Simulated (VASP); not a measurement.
# ZnO (P6_3mc) in VASP: further runs

Runs on ZnO. Level: PBE. Tasks: single point.

Program: VASP 6.6.1. These are calculated values, not measurements. Logs are shortened: lines on timing, memory, paths and dates and some standing lists are left out, and cuts for length are marked.

## 1. The cell of the first run

Symmetry: P6_3mc, No. 186, hexagonal system. The conventional cell has a = 3.205 Å, b = 3.205 Å, c = 5.122 Å, α = 90.00°, β = 90.00°, γ = 120.00°. Zn (site symmetry 3m) has 4 O at 1.94 to 1.96 Å within 2.6 Å. O (site symmetry 3m) has 4 Zn at 1.94 to 1.96 Å within 2.6 Å.

## 2. Single point, PBE

File INCAR:

```
  ALGO = Normal
  EDIFF = 1E-6
  ENCUT = 600
  GGA = PE
  GGA_COMPAT = False
  ISIF = 2
  ISMEAR = -1
  LASPH = True
  LCHARG = False
  LREAL = False
  LWAVE = False
  NBANDS = 26
  NELM = 120
  PREC = Accurate
  SIGMA = 0.3
```

File KPOINTS:

```
k-points
0
Gamma
  8 8 5
```

File POSCAR:

```
ZnO
1.0
    3.2048979100      0.0000000000      0.0000000000
   -1.6024489600      2.7755230100      0.0000000000
    0.0000000000      0.0000000000      5.1216000000
Zn O
2 2
Direct
    0.3333333300      0.6666666700      0.0000000000
    0.6666666700      0.3333333300      0.5000000000
    0.3333333300      0.6666666700      0.3833000000
    0.6666666700      0.3333333300      0.8833000000
```

Potentials or basis: VASP PAW PBE potentials, release 64 (Zn, O).

Command:

```bash
> cat potpaw_PBE.64/Zn/POTCAR potpaw_PBE.64/O/POTCAR > POTCAR
> mpirun -np 1 vasp_std > vasp.out
```

OUTCAR:

```text
EDIFF = 1E-6
   ENCUT = 600
   GGA = PE
   ISIF = 2
   ISMEAR = -1
   LASPH = True
   LREAL = False
   NELM = 120
   PREC = Accurate

 ion  position               nearest neighbor table
   1  0.333  0.667  0.000-   4 1.94   4 1.94   4 1.94   3 1.96
   2  0.667  0.333  0.500-   3 1.94   3 1.94   3 1.94   4 1.96
   3  0.333  0.667  0.383-   2 1.94   2 1.94   2 1.94   1 1.96
   4  0.667  0.333  0.883-   1 1.94   1 1.94   1 1.94   2 1.96

  LATTYP: Found a hexagonal cell.
 ALAT       =     3.2048979100
 C/A-ratio  =     1.5980540235

  Lattice vectors:

 A1 = (   3.2048979100,   0.0000000000,   0.0000000000)
 A2 = (  -1.6024489600,   2.7755230100,   0.0000000000)
 A3 = (   0.0000000000,   0.0000000000,   5.1216000000)

Analysis of symmetry for initial positions (statically):
=====================================================================
 Subroutine PRICEL returns:
 Original cell was already a primitive cell.

 Routine SETGRP: Setting up the symmetry group for a
 hexagonal supercell.

 Subroutine GETGRP returns: Found 12 space group operations
 (whereof  6 operations were pure point group operations)
 out of a pool of 24 trial point group operations.

The static configuration has the point symmetry C_3v.
 The point group associated with its full space group is C_6v.

Analysis of symmetry for dynamics (positions and initial velocities):
=====================================================================
 Subroutine PRICEL returns:
 Original cell was already a primitive cell.

 Routine SETGRP: Setting up the symmetry group for a
 hexagonal supercell.

 Subroutine GETGRP returns: Found 12 space group operations
 (whereof  6 operations were pure point group operations)
 out of a pool of 24 trial point group operations.

The dynamic configuration has the point symmetry C_3v.
 The point group associated with its full space group is C_6v.

 Subroutine INISYM returns: Found 12 space group operations
 (whereof  6 operations are pure point group operations),
 and found     1 'primitive' translations

----------------------------------------------------------------------------------------

                                     Primitive cell

  volume of cell :      45.5580

  direct lattice vectors                    reciprocal lattice vectors
     3.204897910  0.000000000  0.000000000     0.312022419  0.180146228  0.000000000
    -1.602448960  2.775523010  0.000000000     0.000000000  0.360292455  0.000000000
     0.000000000  0.000000000  5.121600000     0.000000000  0.000000000  0.195251484

  length of vectors
     3.204897910  3.204897915  5.121600000     0.360292456  0.360292455  0.195251484

  position of ions in fractional coordinates (direct lattice)
     0.333333330  0.666666670  0.000000000
     0.666666670  0.333333330  0.500000000
     0.333333330  0.666666670  0.383300000
     0.666666670  0.333333330  0.883300000

  ion indices of the primitive-cell ions
   primitive index   ion index
                 1           1
                 2           2
                 3           3
                 4           4

----------------------------------------------------------------------------------------

 KPOINTS: k-points

Automatic generation of k-mesh.
 Grid dimensions read from file:
 generate k-points for:    8    8    5

 Generating k-lattice:

  Cartesian coordinates                     Fractional coordinates (reciprocal lattice)
     0.039002802  0.022518279  0.000000000     0.125000000  0.000000000  0.000000000
     0.000000000  0.045036557  0.000000000     0.000000000  0.125000000  0.000000000
     0.000000000  0.000000000  0.039050297     0.000000000  0.000000000  0.200000000

  Length of vectors
     0.045036557  0.045036557  0.039050297

  Shift w.r.t. Gamma in fractional coordinates (k-lattice)
     0.000000000  0.000000000  0.000000000

 Subroutine IBZKPT returns following result:
 ===========================================

 Found     30 irreducible k-points:

 Following reciprocal coordinates:
            Coordinates               Weight
  0.000000  0.000000  0.000000      1.000000
  0.125000 -0.000000  0.000000      6.000000
  0.250000 -0.000000  0.000000      6.000000
  0.375000 -0.000000  0.000000      6.000000
  0.500000 -0.000000  0.000000      3.000000
  0.125000  0.125000  0.000000      6.000000
[... 16 lines left out ...]
  0.250000 -0.000000  0.400000     12.000000
  0.375000 -0.000000  0.400000     12.000000
 [... further k-points ...]
   k-points           NKPTS =     30   k-points in BZ     NKDIM =     30   number of bands    NBANDS=     26
   number of dos      NEDOS =    301   number of ions     NIONS =      4
   total plane-waves  NPLWV =  32928
   dimension x,y,z NGX =    28 NGY =   28 NGZ =   42
   dimension x,y,z NGXF=    56 NGYF=   56 NGZF=   84
   ions per type =               2   2
   NGX,Y,Z   is equivalent  to a cutoff of  14.52, 14.52, 13.63 a.u.
   NGXF,Y,Z  is equivalent  to a cutoff of  29.05, 29.05, 27.27 a.u.
 SYSTEM =  unknown system
   PREC   = accura    normal or accurate (medium, high low for compatibility)
   ISTART =      0    job   : 0-new  1-cont  2-samecut
   ICHARG =      2    charge: 1-file 2-atom 10-const
   ISPIN  =      1    spin polarized calculation?
   LNONCOLLINEAR =      F non collinear calculations
   LSORBIT =      F    spin-orbit coupling
   LASPH  =      T    aspherical Exc in radial PAW
   ENCUT  =  600.0 eV  44.10 Ry    6.64 a.u.   6.40  6.40 10.23*2*pi/ulx,y,z
   NELM   =    120;   NELMIN=  2; NELMDL= -5     # of ELM steps
   EDIFF  = 0.1E-05   stopping-criterion for ELM
   LREAL  =      F    real-space projection
[... 7 lines left out ...]
   TEBEG  =    0.0;   TEEND  =   0.0 temperature during run
   PSTRESS=    0.0 pullay stress
   NELECT =      36.0000    total number of electrons
   NUPDOWN=      -1.0000    fix difference up-down
   EMIN   =  10.00;   EMAX   =-10.00  energy-range for DOS
   EFERMI =   0.00;   METHOD = LEGACY
   ISMEAR =    -1;   SIGMA  =   0.30  broadening in eV -4-tet -1-fermi 0-gaus
   EFERMI_NEDOS =   21; number of points for ismear=-14 and -15
   IALGO  =     38    algorithm
   IMIX   =      4    mixing-type and parameters
     AMIX     =   0.40;   BMIX     =  1.00
     AMIX_MAG =   1.60;   BMIX_MAG =  1.00
  volume/ion in A,a.u.               =      11.39        76.86
  Fermi-wavevector in a.u.,A,eV,Ry     =   1.513517  2.860133 31.167343  2.290735
  Thomas-Fermi vector in A             =   2.623298
   LORBIT       =      0    0 simple, 1 ext, 2 COOP (PROOUT), +10 PAW based schemes
   GGA     = PE    functional components
   LHFCALC =     F    Hartree Fock is set to
   AEXX    =    0.0000 exact exchange contribution
   IVDW    =     0    specifies the selected vdW correction
   LEPSILON=     F    determine dielectric tensor
   LRPA    =     F    only Hartree local field effects (RPA)
 non-spin polarized calculation
  energy-cutoff  :      600.00
  volume of cell :       45.56
 maximum number of plane-waves:      1540
 NGX is ok and might be reduce to    28

 number of electron      35.9999989 magnetization

 Free energy of the ion-electron system (eV)
  ---------------------------------------------------
  ext. energy  EPLUGINS =         0.00000000
  ---------------------------------------------------
  free energy    TOTEN  =       -17.70989402 eV

  energy without entropy =      -17.68323247  energy(sigma->0) =      -17.69656325

 E-fermi :   2.7042     XC(G=0): -11.1495

 val. band max:        2.4673717057   @ k =   0.0000   0.0000   0.0000
 cond. band min:       3.3022483724   @ k =   0.0000   0.0000   0.2000
 fundamental gap:      0.8348766666
 Fermi energy:         2.7042474755

 k-point     1 :       0.0000    0.0000    0.0000
  band No.  band energies     occupation
      1     -16.8499      2.00000
      2     -16.0488      2.00000
      3      -4.3392      2.00000
      4      -4.3316      2.00000
      5      -4.3316      2.00000
      6      -4.2152      2.00000
[... 18 lines left out ...]
     25      15.9974      0.00000
     26      16.0200      0.00000

 k-point     2 :       0.1250   -0.0000    0.0000
  band No.  band energies     occupation
      1     -16.7580      2.00000
      2     -16.0090      2.00000
      3      -4.4411      2.00000
      4      -4.2765      2.00000
      5      -4.2203      2.00000
      6      -4.1788      2.00000
[... 18 lines left out ...]
     25      16.1747      0.00000
     26      16.2017      0.00000

 k-point     3 :       0.2500   -0.0000    0.0000
  band No.  band energies     occupation
      1     -16.5201      2.00000
      2     -15.9205      2.00000
      3      -4.6282      2.00000
      4      -4.2522      2.00000
      5      -4.1538      2.00000
      6      -4.0117      2.00000
[... 18 lines left out ...]
     25      15.2217      0.00000
     26      16.1169      0.00000

 k-point     4 :       0.3750   -0.0000    0.0000
  band No.  band energies     occupation
      1     -16.2443      2.00000
      2     -15.8573      2.00000
      3      -4.6840      2.00000
      4      -4.3432      2.00000
      5      -4.0578      2.00000
      6      -3.8087      2.00000
[... 18 lines left out ...]
     25      15.2546      0.00000
     26      16.0495      0.00000
[... 496 lines left out ...]
      1     -16.5069      2.00000
      2     -16.2754      2.00000
      3      -4.6122      2.00000
      4      -4.5762      2.00000
      5      -4.2276      2.00000
      6      -4.2135      2.00000
[... 18 lines left out ...]
     25      14.9497      0.00000
     26      15.3107      0.00000

 k-point    23 :       0.2500   -0.0000    0.4000
  band No.  band energies     occupation
      1     -16.3135      2.00000
      2     -16.1278      2.00000
      3      -4.7472      2.00000
      4      -4.6850      2.00000
      5      -4.0758      2.00000
      6      -4.0617      2.00000
[... 18 lines left out ...]
     25      15.2915      0.00000
     26      15.5429      0.00000

 k-point    24 :       0.3750   -0.0000    0.4000
  band No.  band energies     occupation
      1     -16.1038      2.00000
      2     -15.9837      2.00000
      3      -4.8217      2.00000
      4      -4.7501      2.00000
      5      -3.9299      2.00000
      6      -3.8736      2.00000
[... 18 lines left out ...]
     25      15.4511      0.00000
     26      15.7009      0.00000

 [... further k-points ...]
[... 5 lines left out ...]
  --------------------------------------------------------------------------------------
  -------------------------------------------------------------------------------------
  Total        3.7949281      3.7949281      3.7645695     -0.0000000      0.0000000      0.0000000
  in kB      133.4594857    133.4594860    132.3918381     -0.0000002      0.0000000      0.0000000
  external PRESSURE =     133.1036033 kB  Pullay stress =       0.0000000 kB

 VOLUME and BASIS-vectors are now :
 -----------------------------------------------------------------------------
  energy-cutoff  :      600.00
  volume of cell :       45.56
      direct lattice vectors                 reciprocal lattice vectors
     3.204897910  0.000000000  0.000000000     0.312022419  0.180146228  0.000000000
    -1.602448960  2.775523010  0.000000000     0.000000000  0.360292455  0.000000000
     0.000000000  0.000000000  5.121600000     0.000000000  0.000000000  0.195251484

 POSITION                                       TOTAL-FORCE (eV/Angst)
 -----------------------------------------------------------------------------------
     -0.00000      1.85035      0.00000        -0.000000     -0.000000      0.056363
      1.60245      0.92517      2.56080        -0.000000      0.000000      0.056363
     -0.00000      1.85035      1.96311         0.000000     -0.000000     -0.056363
      1.60245      0.92517      4.52391        -0.000000      0.000000     -0.056363
 -----------------------------------------------------------------------------------
    total drift:                               -0.000016      0.000009     -0.000213

  FREE ENERGIE OF THE ION-ELECTRON SYSTEM (eV)
  ---------------------------------------------------
  free  energy   TOTEN  =       -17.7098940221 eV

  energy  without entropy=      -17.6832324742  energy(sigma->0) =      -17.69656325
```

Wall time 29 s (1 thread of Intel Xeon Platinum 8488C (Sapphire Rapids), shared host); peak memory 0.19 GiB.

Results:

| Item | Value |
| --- | --- |
| Free energy | -17.7099 eV |
| Pressure | 13.3 GPa |
| Largest force | 0.056 eV/Å |
| Band gap on the k mesh | 0.86 eV |

Forces in eV/Å, atoms in the order of the input:
```
Zn   0.000  0.000  0.056
Zn   0.000  0.000  0.056
O    0.000  0.000 -0.056
O    0.000  0.000 -0.056
```

Caveat: the cell stands under pressure; the smearing spreads over this small gap; so wide a smearing shifts energies and pressures.

## 3. Single point, PBE

INCAR: that of step 2 with these lines changed.

```diff
@@ -8,4 +8,6 @@
   LASPH = True
-  LCHARG = False
+  LCHARG = True
+  LELF = True
   LREAL = False
+  LVHAR = True
   LWAVE = False
@@ -14,2 +16,2 @@
   PREC = Accurate
-  SIGMA = 0.3
+  SIGMA = 0.15
```

KPOINTS is that of step 2.

POSCAR is that of step 2.

Potentials or basis: VASP PAW PBE potentials, release 64 (Zn, O).

Command:

```bash
> cat potpaw_PBE.64/Zn/POTCAR potpaw_PBE.64/O/POTCAR > POTCAR
> mpirun -np 1 vasp_std > vasp.out
```

Run time: 30 s. Hardware: 1 thread of Intel Xeon Platinum 8488C (Sapphire Rapids), shared host; peak memory 0.19 GiB.

Results (log left out):

```
Free energy            : -17.7035 eV
Pressure               : 13.2 GPa
Largest force          : 0.055 eV/Å
Band gap on the k mesh : 0.86 eV
```

Forces on the atoms (eV/Å):
```
Zn   0.000  0.000  0.055
Zn   0.000  0.000  0.055
O    0.000  0.000 -0.055
O    0.000  0.000 -0.055
```

Stress tensor (GPa, compression positive):
```
13.29  0.00  0.00
 0.00 13.29  0.00
 0.00  0.00 13.16
```

Levels at points of the mesh, in eV from the valence-band top:
| k point | band 15 | band 16 | band 17 | band 18 | band 19 | band 20 | band 21 | band 22 |
| --- | --- | --- | --- | --- | --- | --- | --- | --- |
| (0.00, 0.00, 0.00) | -0.83 | -0.12 | 0.00 | 0.00 | 0.86 | 5.34 | 8.41 | 13.04 |
| (0.50, 0.00, 0.00) | -2.94 | -2.43 | -1.33 | -0.94 | 5.96 | 6.91 | 7.71 | 8.76 |

Caveat: the cell stands under pressure.

The gap in the log of VASP goes by the Fermi energy; the results here count the filled bands.